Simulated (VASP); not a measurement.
# SrHg3O4 (P1) in VASP: relaxation of cell and atoms with PBE

Aim: the relaxation of cell and atoms of SrHg3O4 with PBE.

All numbers are computed with VASP 6.6.1; they aren't measurements. Logs are shortened: lines on timing, memory, paths and dates and some standing lists are left out, and cuts for length are marked.

## Step 1: The cell of the first run

The typed cell holds 8 atoms: a = 5.001 Å, b = 4.970 Å, c = 5.019 Å, α = 90.85°, β = 91.39°, γ = 92.84°.

## Step 2: Relaxation of cell and atoms, PBE

INCAR reads:

```
SYSTEM = SrHg3O4
PREC = Accurate
ENCUT = 600
EDIFF = 1E-6
ISMEAR = 0
SIGMA = 0.2
LREAL = .False.
LASPH = .True.
NELM = 60
ALGO = Normal
ISIF = 3
LWAVE = .False.
LCHARG = .False.
GGA = PE
IBRION = 2
NSW = 80
EDIFFG = -0.025
```

KPOINTS reads:

```
regular mesh
0
Gamma
  4 4 4
  0 0 0
```

POSCAR reads:

```
SrHg3O4
1.0
    4.9994842863     -0.1239785570     -0.0614009535
   -0.1239785570      4.9686793351     -0.0379750224
   -0.0614009535     -0.0379750224      5.0184460670
Sr Hg O
1 3 4
Direct
    0.0293534411     -0.0127958017     -0.0056024221
   -0.0410089605      0.5551343185      0.4810839801
    0.5100675679     -0.0619079799      0.5274731977
    0.5261884199      0.5219979203     -0.0141810608
    0.4967137906     -0.0164538189      0.0171877923
    0.4927343497      0.4967083133      0.5055535091
   -0.0450921372      0.0724850246      0.4747769242
    0.0310435284      0.4448320238      0.0137080794
```

Potentials or basis: VASP PAW PBE potentials, release 64 (Sr_sv, Hg, O).

The run is started by

```bash
cat potpaw_PBE.64/Sr_sv/POTCAR potpaw_PBE.64/Hg/POTCAR potpaw_PBE.64/O/POTCAR > POTCAR
mpirun -np 1 vasp_std > vasp.out
```

OUTCAR:

```text
SYSTEM = SrHg3O4
   PREC = Accurate
   ENCUT = 600
   EDIFF = 1E-6
   ISMEAR = 0
   LREAL = .False.
   LASPH = .True.
   NELM = 60
   ISIF = 3
   GGA = PE
   IBRION = 2
   NSW = 80
   EDIFFG = -0.025

 ion  position               nearest neighbor table
   1  0.029  0.987  0.994-   8 2.27   5 2.34   7 2.48   5 2.67   7 2.67   8 2.70   2 3.29   2 3.33
                             4 3.33   3 3.41   3 3.45   4 3.48   4 3.55   3 3.57   2 3.74   4 3.75
   2  0.959  0.555  0.481-   6 2.34   7 2.40   8 2.44   7 2.57   6 2.70   8 2.76   3 3.03   4 3.25
                             3 3.27   1 3.29   1 3.33   4 3.37   3 3.72   1 3.74   4 3.77   4 3.82
   3  0.510  0.938  0.527-   6 2.19   7 2.31   5 2.47   5 2.57   6 2.79   7 2.89   2 3.03   4 3.12
                             2 3.27   4 3.40   1 3.41   1 3.45   1 3.57   4 3.67   2 3.72   1 3.78
   4  0.526  0.522  0.986-   5 2.31   6 2.41   8 2.49   8 2.57   6 2.62   5 2.68   3 3.12   2 3.25
                             1 3.33   2 3.37   3 3.40   1 3.48   1 3.55   3 3.67   1 3.75   2 3.77
   5  0.497  0.984  0.017-   4 2.31   1 2.34   3 2.47   3 2.57   1 2.67   4 2.68
   6  0.493  0.497  0.506-   3 2.19   2 2.34   4 2.41   4 2.62   2 2.70   3 2.79
   7  0.955  0.072  0.475-   3 2.31   2 2.40   1 2.48   2 2.57   1 2.67   3 2.89
   8  0.031  0.445  0.014-   1 2.27   2 2.44   4 2.49   4 2.57   1 2.70   2 2.76

  LATTYP: Found a triclinic cell.
 ALAT       =     6.9987993414
 B/A-ratio  =     0.7146080277
 C/A-ratio  =     1.6098852565
 COS(alpha) =     0.0002254055
 COS(beta)  =     0.6437497223
 COS(gamma) =     0.6971698440

  Lattice vectors:

 A1 = (  -4.9380833328,   0.1619535794,  -4.9570451135)
 A2 = (  -4.9994842863,   0.1239785570,   0.0614009535)
 A3 = (  -0.0011766500,   5.0446293799, -10.0748671564)

Analysis of symmetry for initial positions (statically):
=====================================================================
 Subroutine PRICEL returns:
 Original cell was already a primitive cell.

 Routine SETGRP: Setting up the symmetry group for a
 triclinic supercell.

 Subroutine GETGRP returns: Found  1 space group operations
 (whereof  1 operations were pure point group operations)
 out of a pool of  2 trial point group operations.

The static configuration has the point symmetry C_1 .

Analysis of symmetry for dynamics (positions and initial velocities):
=====================================================================
 Subroutine PRICEL returns:
 Original cell was already a primitive cell.

 Routine SETGRP: Setting up the symmetry group for a
 triclinic supercell.

 Subroutine GETGRP returns: Found  1 space group operations
 (whereof  1 operations were pure point group operations)
 out of a pool of  2 trial point group operations.

The dynamic configuration has the point symmetry C_1 .

 Subroutine INISYM returns: Found  1 space group operations
 (whereof  1 operations are pure point group operations),
 and found     1 'primitive' translations

----------------------------------------------------------------------------------------

                                     Primitive cell

  volume of cell :     124.5587

  direct lattice vectors                    reciprocal lattice vectors
     4.999484286 -0.123978557 -0.061400954     0.200175509  0.005013791  0.002487098
    -0.123978557  4.968679335 -0.037975022     0.005013791  0.201397945  0.001585340
    -0.061400954 -0.037975022  5.018446067     0.002487098  0.001585340  0.199307296

  length of vectors
     5.001398193  4.970370924  5.018965342     0.200253735  0.201466582  0.199329117

  position of ions in fractional coordinates (direct lattice)
     0.029353441  0.987204198  0.994397578
     0.958991039  0.555134319  0.481083980
     0.510067568  0.938092020  0.527473198
     0.526188420  0.521997920  0.985818939
     0.496713791  0.983546181  0.017187792
     0.492734350  0.496708313  0.505553509
     0.954907863  0.072485025  0.474776924
     0.031043528  0.444832024  0.013708079

  ion indices of the primitive-cell ions
   primitive index   ion index
                 1           1
                 2           2
                 3           3
                 4           4
                 5           5
                 6           6
                 7           7
                 8           8

----------------------------------------------------------------------------------------

[... 23 lines left out ...]

 Following reciprocal coordinates:
            Coordinates               Weight
  0.000000  0.000000  0.000000      1.000000
  0.250000  0.000000  0.000000      2.000000
  0.500000  0.000000  0.000000      1.000000
  0.000000  0.250000  0.000000      2.000000
  0.250000  0.250000  0.000000      2.000000
  0.500000  0.250000  0.000000      2.000000
[... 16 lines left out ...]
 -0.000000 -0.250000  0.250000      2.000000
  0.250000 -0.250000  0.250000      2.000000
 [... further k-points ...]
   k-points           NKPTS =     36   k-points in BZ     NKDIM =     36   number of bands    NBANDS=     42
   number of dos      NEDOS =    301   number of ions     NIONS =      8
   total plane-waves  NPLWV =  64000
   dimension x,y,z NGX =    40 NGY =   40 NGZ =   40
   dimension x,y,z NGXF=    80 NGYF=   80 NGZF=   80
   ions per type =               1   3   4
   NGX,Y,Z   is equivalent  to a cutoff of  13.30, 13.38, 13.25 a.u.
   NGXF,Y,Z  is equivalent  to a cutoff of  26.59, 26.76, 26.50 a.u.
 SYSTEM =  SrHg3O4
   PREC   = accura    normal or accurate (medium, high low for compatibility)
   ISTART =      0    job   : 0-new  1-cont  2-samecut
   ICHARG =      2    charge: 1-file 2-atom 10-const
   ISPIN  =      1    spin polarized calculation?
   LNONCOLLINEAR =      F non collinear calculations
   LSORBIT =      F    spin-orbit coupling
   LASPH  =      T    aspherical Exc in radial PAW
   ENCUT  =  600.0 eV  44.10 Ry    6.64 a.u.   9.99  9.93 10.02*2*pi/ulx,y,z
   NELM   =     60;   NELMIN=  2; NELMDL= -5     # of ELM steps
   EDIFF  = 0.1E-05   stopping-criterion for ELM
   LREAL  =      F    real-space projection
   EDIFFG = -.3E-01   stopping-criterion for IOM
   NSW    =     80    number of steps for IOM
   IBRION =      2    ionic relax: 0-MD 1-quasi-New 2-CG
   NFREE  =      1    steps in history (QN), initial steepest desc. (CG)
   ISIF   =      3    stress and relaxation
   ISYM   =      2    0-nonsym 1-usesym 2-fastsym
   POTIM  = 0.5000    time-step for ionic-motion
   TEBEG  =    0.0;   TEEND  =   0.0 temperature during run
   PSTRESS=    0.0 pullay stress
   NELECT =      70.0000    total number of electrons
   NUPDOWN=      -1.0000    fix difference up-down
   EMIN   =  10.00;   EMAX   =-10.00  energy-range for DOS
   EFERMI =   0.00;   METHOD = LEGACY
   ISMEAR =     0;   SIGMA  =   0.20  broadening in eV -4-tet -1-fermi 0-gaus
   EFERMI_NEDOS =   21; number of points for ismear=-14 and -15
   IALGO  =     38    algorithm
   IMIX   =      4    mixing-type and parameters
     AMIX     =   0.40;   BMIX     =  1.00
     AMIX_MAG =   1.60;   BMIX_MAG =  1.00
  volume/ion in A,a.u.               =      15.57       105.07
  Fermi-wavevector in a.u.,A,eV,Ry     =   1.350982  2.552985 24.832693  1.825151
  Thomas-Fermi vector in A             =   2.478441
   LORBIT       =      0    0 simple, 1 ext, 2 COOP (PROOUT), +10 PAW based schemes
   GGA     = PE    functional components
   LHFCALC =     F    Hartree Fock is set to
   AEXX    =    0.0000 exact exchange contribution
   IVDW    =     0    specifies the selected vdW correction
   LEPSILON=     F    determine dielectric tensor
   LRPA    =     F    only Hartree local field effects (RPA)
 conjugate gradient relaxation of ions
 non-spin polarized calculation
 Gauss-broadening in eV      SIGMA  =   0.20
  energy-cutoff  :      600.00
  volume of cell :      124.56
 maximum number of plane-waves:      4190
   NGX = 19   NGY = 19   NGZ = 21

--------------------------------------- Ionic step        1  -------------------------------------------

 number of electron      70.0000004 magnetization

 Free energy of the ion-electron system (eV)
  ---------------------------------------------------
  ext. energy  EPLUGINS =         0.00000000
  ---------------------------------------------------
  free energy    TOTEN  =       -27.20858147 eV

  energy without entropy =      -27.18404872  energy(sigma->0) =      -27.19631510

------------------------ aborting loop because EDIFF is reached ----------------------------------------

  FORCE on cell =-STRESS in cart. coord.  units (eV):
  Direction    XX          YY          ZZ          XY          YZ          ZX
  --------------------------------------------------------------------------------------
  -------------------------------------------------------------------------------------
  Total        3.5875015      4.6955383      1.8990665      1.0195889      0.3725063      0.3113828
  in kB       46.1454090     60.3978939     24.4273628     13.1147954      4.7914841      4.0052633
  external PRESSURE =      43.6568886 kB  Pullay stress =       0.0000000 kB
[... 107 lines left out ...]
  FREE ENERGIE OF THE ION-ELECTRON SYSTEM (eV)
  ---------------------------------------------------
  free  energy   TOTEN  =       -27.8022975538 eV

  energy  without entropy=      -27.7721028067  energy(sigma->0) =      -27.78720018

[... ionic steps 4 to 16 ...]

--------------------------------------- Ionic step       17  -------------------------------------------

 number of electron      70.0000001 magnetization

------------------------ aborting loop because EDIFF is reached ----------------------------------------
[... 79 lines left out ...]
--------------------------------------- Ionic step       19  -------------------------------------------

 number of electron      70.0000004 magnetization

 Free energy of the ion-electron system (eV)
  ---------------------------------------------------
  ext. energy  EPLUGINS =         0.00000000
  ---------------------------------------------------
  free energy    TOTEN  =       -28.51653337 eV

  energy without entropy =      -28.48193010  energy(sigma->0) =      -28.49923173

 E-fermi :   2.0034     XC(G=0): -10.8485

 val. band max:        1.9331034669   @ k =   0.5000   0.5000   0.5000
 cond. band min:       2.0288138575   @ k =   0.0000   0.0000   0.2500
 fundamental gap:      0.0957103905
 Fermi energy:         2.0033737233

 k-point     1 :       0.0000    0.0000    0.0000
  band No.  band energies     occupation
      1     -30.4066      2.00000
      2     -15.0889      2.00000
      3     -14.6221      2.00000
      4     -14.5721      2.00000
      5     -14.5677      2.00000
      6     -12.6635      2.00000
[... 1069 lines left out ...]
     41       8.3169      0.00000
     42       9.2044      0.00000

 [... further k-points ...]

------------------------ aborting loop because EDIFF is reached ----------------------------------------

  FORCE on cell =-STRESS in cart. coord.  units (eV):
  Direction    XX          YY          ZZ          XY          YZ          ZX
  --------------------------------------------------------------------------------------
  -------------------------------------------------------------------------------------
  Total       -0.0106006     -0.0156185     -0.0731662     -0.0350267     -0.0003687     -0.0044848
  in kB       -0.1355461     -0.1997091     -0.9355545     -0.4478756     -0.0047138     -0.0573463
  external PRESSURE =      -0.4236032 kB  Pullay stress =       0.0000000 kB
[... 23 lines left out ...]
  FREE ENERGIE OF THE ION-ELECTRON SYSTEM (eV)
  ---------------------------------------------------
  free  energy   TOTEN  =       -28.5165333677 eV

  energy  without entropy=      -28.4819300996  energy(sigma->0) =      -28.49923173

 reached required accuracy - stopping structural energy minimisation
```

Run time: 23 min. Hardware: 1 thread of Intel Xeon 6975P-C (Granite Rapids), shared host; peak memory 0.43 GiB.

What came out:

* Free energy: -28.5165 eV
* Relaxed volume: 15.66 Å³/atom
* Relaxed cell: a = 5.001 Å, b = 5.002 Å, c = 5.009 Å, α = 90.00°, β = 89.99°, γ = 89.91°
* Space group after relaxing (to 0.1 Å): Pm-3m (No. 221)
* Energy gained by relaxing: 163.5 meV/atom
* Ionic steps: 19
* Pressure after relaxing: 0.0 GPa
* Largest force after relaxing: 0.024 eV/Å
* Band gap on the k mesh: zero (bands 35 and 36 overlap by 1.01 eV)

Forces in eV/Å, atoms in the order of the input:
```
Sr  -0.005 -0.005 -0.004
Hg   0.012  0.003 -0.001
Hg   0.002 -0.019 -0.001
Hg  -0.016  0.012 -0.012
O    0.001  0.000  0.001
O    0.001  0.018  0.008
O   -0.001 -0.003  0.006
O    0.005 -0.006  0.003
```

Step by step:
| step | energy change (eV) | largest force (eV/Å) | pressure (GPa) | volume (Å³) |
| --- | --- | --- | --- | --- |
| 1 | 0.0000 | 2.1771 | 4.37 | 124.56 |
| 2 | -0.5642 | 1.0205 | -3.57 | 132.35 |
| 3 | -0.5937 | 0.8995 | -5.28 | 134.87 |
| 4 | -1.0147 | 0.6643 | -1.54 | 128.03 |
| 5 | -1.0976 | 0.6445 | 2.00 | 123.58 |
| 6 | -1.1961 | 0.4282 | 0.44 | 125.16 |
| 7 | -1.2150 | 0.3453 | -0.43 | 126.23 |
| 8 | -1.2468 | 0.2716 | 0.08 | 125.36 |
| 9 | -1.2657 | 0.3825 | 1.20 | 123.88 |
| 10 | -1.2828 | 0.3534 | 0.28 | 124.94 |
| 11 | -1.2883 | 0.3246 | -0.56 | 126.01 |
| 12 | -1.2978 | 0.1592 | -0.15 | 125.46 |
| 13 | -1.3008 | 0.1074 | 0.28 | 124.94 |
| 14 | -1.3034 | 0.0838 | -0.05 | 125.32 |
| 15 | -1.3044 | 0.0844 | -0.38 | 125.75 |
| 16 | -1.3065 | 0.0627 | -0.16 | 125.45 |
| 17 | -1.3076 | 0.0334 | 0.17 | 125.04 |
| 18 | -1.3079 | 0.0257 | 0.00 | 125.24 |
| 19 | -1.3080 | 0.0239 | -0.04 | 125.30 |

Final structure:
```cif
data_structure
_symmetry_space_group_name_H-M 'P 1'
_symmetry_Int_Tables_number 1
_cell_length_a 5.0013
_cell_length_b 5.0019
_cell_length_c 5.0089
_cell_angle_alpha 89.997
_cell_angle_beta 89.986
_cell_angle_gamma 89.915
_cell_volume 125.30
loop_
_atom_site_label
_atom_site_type_symbol
_atom_site_fract_x
_atom_site_fract_y
_atom_site_fract_z
_atom_site_occupancy
Sr1 Sr 0.00059 0.00039 0.00000 1
Hg1 Hg 0.99918 0.50034 0.50022 1
Hg2 Hg 0.49971 0.00063 0.50032 1
Hg3 Hg 0.50103 0.49956 0.00078 1
O1 O 0.50038 0.99965 0.99983 1
O2 O 0.49937 0.49874 0.49953 1
O3 O 0.99986 0.00023 0.49974 1
O4 O 0.99987 0.50045 0.99957 1
```

Caveat: spin-orbit coupling is left out, which moves the levels of the heavy elements.

The gap in the log of VASP goes by the Fermi energy; the results here count the filled bands.